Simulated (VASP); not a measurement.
A run of VASP 6.6.1 is set up as follows.

The input INCAR:

```
  PREC = Accurate
  ENCUT = 520
  EDIFF = 1E-6
  ISMEAR = 0
  SIGMA = 0.1
  LREAL = False
  LASPH = True
  NELM = 150
  ALGO = Normal
  ISIF = 2
  LWAVE = False
  LCHARG = False
  ISPIN = 2
  MAGMOM = 1
  LORBIT = 11
  LDIPOL = True
  IDIPOL = 3
  DIPOL = 0.5 0.5 0.640
  GGA = PE
  IVDW = 12
  NBANDS = 10
```

KPOINTS

```
regular mesh
0
Gamma
  3 3 1
```

File POSCAR:

```
H
1.0
    8.0601468066      0.0000000000      0.0000000000
   -4.0300734033      6.9802918927      0.0000000000
    0.0000000000      0.0000000000     23.6431764433
H
1
Direct
    0.3333333333      0.1666666667      0.6402468761
```

Potentials or basis: VASP PAW PBE potentials, release 64 (H).

Launch:

```console
$ cat potpaw_PBE.64/H/POTCAR > POTCAR
$ mpirun -np 1 vasp_std > vasp.out
```

**Question.** Estimate the site moments.

**Answer.** H +0.38 μB.

**Question.** What does it give for the gap between the frontier levels?

**Answer.** 7.28 eV.

**Question.** Predict the dispersion energy per atom.

**Answer.** 0.000 eV.

**Question.** Estimate the net moment.

**Answer.** 1.00 μB per cell.

Cost: the PBE+D3(BJ) single point behind this took 3.4 min on one MPI rank of Intel Xeon 6975P-C (Granite Rapids). The host was shared, so the time is rough.
